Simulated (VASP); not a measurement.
Write the native input for VASP 6.6.1 that does the following.

```yaml
Task: single point
Functional: PBEsol
Potentials_or_basis: VASP PAW PBE potentials, release 64 (Ti_sv, H, Li_sv)
Cutoff: 650 eV
k_mesh: 7 × 7 × 1
Occupations: fermi-dirac, width 0.1 eV
Spin: no spin polarisation
Dipole_correction: yes
Further_INCAR_settings: ALGO = Normal; EDIFF = 1e-06; NBANDS = 22; NELMDL = -8
```

The structure of LiTi2H2 lies in POSCAR:

```
LiTi2H2
1.0
    2.9552780000      0.0000000000      0.0000000000
   -1.4776390000      2.5593458232      0.0000000000
    0.0000000000      0.0000000000     18.6194615740
Ti H Li
2 2 1
Direct
    0.0000000000      0.0000000000      0.3302995619
    0.6666666667      0.3333333333      0.4598937702
    0.3333333333      0.6666666667      0.3950966660
    0.0000000000      0.0000000000      0.5246908744
    0.0000000000      0.0000000000      0.6697004381
```

The input as run:

INCAR

```
SYSTEM = LiTi2H2
PREC     = Accurate       ! precision mode
ENCUT    = 650            ! plane-wave cutoff, eV
EDIFF    = 1E-6           ! SCF threshold, eV
ISMEAR   = -1             ! smearing method
SIGMA    = 0.1            ! smearing width, eV
LREAL    = .False.        ! projectors in reciprocal space
LASPH    = .True.         ! aspherical terms in the spheres
NELM     = 120            ! most SCF steps
ALGO     = Normal         ! electronic algorithm
ISIF     = 2              ! what is computed and relaxed
LWAVE    = .False.        ! write WAVECAR
LCHARG   = .False.        ! write CHGCAR
LDIPOL   = .True.       
IDIPOL   = 3            
DIPOL    = 0.5 0.5 0.476
GGA      = PS             ! functional
NBANDS   = 22             ! bands
GGA_COMPAT= .False.      
NELMDL   = -8
```

KPOINTS

```
regular mesh
0
Gamma
  7 7 1
  0 0 0
```

Potentials or basis: VASP PAW PBE potentials, release 64 (Ti_sv, H, Li_sv).

Command:

```sh
$ cat potpaw_PBE.64/Ti_sv/POTCAR potpaw_PBE.64/H/POTCAR potpaw_PBE.64/Li_sv/POTCAR > POTCAR
$ mpirun -np 1 vasp_std > vasp.out
```

It gave:

```
Largest force          : 0.706 eV/Å
Band gap on the k mesh : zero (an odd number of electrons rules out a gap without spin polarisation)
```

Caveat: the PAW data sets were made with another functional, which shifts forces and pressure a little.

It took 97 s on 1 thread of Intel Xeon 8481C (shared host), peak memory 0.36 GiB.
